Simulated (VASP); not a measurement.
InAs, 2 atoms in the cell. The structure is cubic, space group Fm-3m (No. 225). Conventional cell: a = 5.352 Å, b = 5.352 Å, c = 5.352 Å, α = 90.00°, β = 90.00°, γ = 90.00°. Within 3.5 Å of In (site symmetry m-3m) lie 6 As at 2.68 Å. As (site symmetry m-3m) has 6 In at 2.68 Å within 3.5 Å. 

```yaml
Program: VASP 6.6.1
Task: relaxation of cell and atoms
Functional: r2SCAN
Dispersion: rVV10
Potentials_or_basis: VASP PAW PBE potentials, release 64 (In_d, As)
Cutoff: 550 eV
k_mesh: 14 × 14 × 14
Occupations: gaussian, width 0.1 eV
Spin: no spin polarisation
Target_pressure: 18.75 GPa
Dipole_correction: no
Further_INCAR_settings: ALGO = Normal; EDIFF = 1e-07; IBRION = 2; EDIFFG = -0.004; NSW = 70; ISIF = 3
```

Potentials or basis: VASP PAW PBE potentials, release 64 (In_d, As).

Run with:

```sh
$ cat potpaw_PBE.64/In_d/POTCAR potpaw_PBE.64/As/POTCAR > POTCAR
$ cp INCAR.step1 INCAR
$ mpirun -np 1 vasp_std > vasp.out
$ cp INCAR.step2 INCAR
$ mpirun -np 1 vasp_std > vasp.out
```

Hardware: 1 thread of Oxide Virtual Turin-like Processor, with other jobs on the host.

Estimate the wall time of this run.

It took 14 min on 1 thread of Oxide Virtual Turin-like Processor, with other jobs on the host, peak memory 0.31 GiB. Counts: k points 104, ion steps 3.
